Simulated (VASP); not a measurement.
Input of a VASP 6.6.1 run:

File INCAR:

```
PREC = Accurate
ENCUT = 520
EDIFF = 1E-6
ISMEAR = -1
SIGMA = 0.1
LREAL = False
LASPH = True
NELM = 80
ALGO = Normal
ISIF = 2
LWAVE = False
LCHARG = True
GGA = PE
LELF = True
LVHAR = True
NBANDS = 33
```

Contents of KPOINTS:

```
Automatic mesh
0
Gamma
  11 11 1
```

Contents of POSCAR:

```
Ca
1.0
    3.9070577562      0.0000000000      0.0000000000
   -1.9535288781      3.3836112709      0.0000000000
    0.0000000000      0.0000000000     32.7604000000
Ca
5
Direct
    0.8333333333      0.1666666667      0.3075626185
    0.1666666667      0.8333333333      0.4025870106
    0.5000000000      0.5000000000      0.4999999591
    0.8333333333      0.1666666667      0.5974129300
    0.1666666667      0.8333333333      0.6924374819
```

Potentials or basis: VASP PAW PBE potentials, release 64 (Ca_sv).

The run is started by

```console
$ cat potpaw_PBE.64/Ca_sv/POTCAR > POTCAR
$ mpirun -np 1 vasp_std > vasp.out
```

What does it give for the largest force?

0.006 eV/Å.

Estimate the band gap on the k mesh.

zero (bands 25 and 26 overlap by 0.27 eV).

Forces on the atoms (eV/Å):
```
Ca   0.000  0.000 -0.006
Ca   0.000  0.000  0.003
Ca   0.000  0.000  0.000
Ca   0.000  0.000 -0.003
Ca   0.000  0.000  0.006
```

Caveat: there is no dipole correction, which matters where the two faces differ.

Run time: the PBE single point behind this (5 atoms in its input) took 4.2 min of wall time on one MPI rank of Intel Xeon 6975P-C (Granite Rapids). The host was shared with other jobs.
